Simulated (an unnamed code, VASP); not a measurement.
**Ni3O in VASP and in the unnamed code**

```xyz
4
Lattice="2.4859 0.0000 0.0000 0.0000 2.4859 0.0000 0.0000 0.0000 17.3000" Properties=species:S:1:pos:R:3 pbc="T T T"
Ni    0.0000    0.0000    3.0000
Ni    1.2429    1.2429    4.7585
Ni    0.0000    0.0000    6.5170
O     1.2429    1.2429    7.8200
```

Alike in both runs: task relaxation of the atoms; functional PBE; k mesh 6 × 6 × 1; collinear spin.

```csv
,VASP,unnamed code
version,VASP 6.6.1,unnamed-code development build
potentials or method,"VASP PAW PBE potentials, release 64 (Ni, O), cutoff 520 eV","PAW hard, scalar-relativistic"
occupations,"methfessel-paxton of order 1, width 0.12 eV",methfessel-paxton of order 1
```

```tsv
	VASP	unnamed code	unnamed code less VASP
net moment per atom (μB)	0.36	0.36	+0.003
size of the moment on the site where the two differ most (μB)	0.76	0.79	+0.034
```

Site moments also hang on the region over which each program counts them.

The k mesh is coarse, so the values compare programs but aren't converged.
